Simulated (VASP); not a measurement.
Set up this calculation in VASP 6.6.1, as the native input.

```
Task                   : single point
Functional             : revPBE
Dispersion             : D3(BJ)
Potentials or basis    : VASP PAW PBE potentials, release 64 (C, S, K_sv)
Cutoff                 : 600 eV
k mesh                 : 5 × 5 × 5
Occupations            : fermi-dirac, width 0.05 eV
Spin                   : no spin polarisation
Dipole correction      : no
Further INCAR settings : ALGO = Normal; EDIFF = 1e-06; NBANDS = 26
```

The structure of K3CS lies in POSCAR:

```
K3CS
1.0
    5.8873596186      0.0000000000      0.0000000000
    0.0000000000      5.8873596186      0.0000000000
    0.0000000000      0.0000000000      5.8873596186
C S K
1 1 3
Direct
    0.0000000000      0.0000000000      0.0000000000
    0.5000000000      0.5000000000      0.5000000000
    0.5000000000      0.5000000000      0.0000000000
    0.0000000000      0.5000000000      0.5000000000
    0.5000000000      0.0000000000      0.5000000000
```

These files were run (other wordings do the same):

INCAR

```
SYSTEM = K3CS
  PREC = Accurate
  ENCUT = 600
  EDIFF = 1E-6
  ISMEAR = -1
  SIGMA = 0.05
  LREAL = .FALSE.
  LASPH = .TRUE.
  NELM = 120
  ALGO = Normal
  ISIF = 2
  LWAVE = .FALSE.
  LCHARG = .TRUE.
  GGA = RE
  IVDW = 12
  LELF = .TRUE.
  LVHAR = .TRUE.
  NBANDS = 26
  GGA_COMPAT = .FALSE.
```

KPOINTS

```
regular mesh
0
G
  5 5 5
  0 0 0
```

Potentials or basis: VASP PAW PBE potentials, release 64 (C, S, K_sv).

The run is started by

```console
$ cat potpaw_PBE.64/C/POTCAR potpaw_PBE.64/S/POTCAR potpaw_PBE.64/K_sv/POTCAR > POTCAR
$ mpirun -np 1 vasp_std > vasp.out
```

Results of the run:

```json
{"Pressure": "0.3 GPa", "Band gap on the k mesh": "zero (an odd number of electrons rules out a gap without spin polarisation)", "Dispersion energy per atom": "-0.276 eV"}
```

Caveat: the PAW data sets were made with another functional, which shifts forces and pressure a little.

Wall time 64 s on 1 thread of Intel Xeon 8481C, with other jobs on the host, peak memory 0.35 GiB.
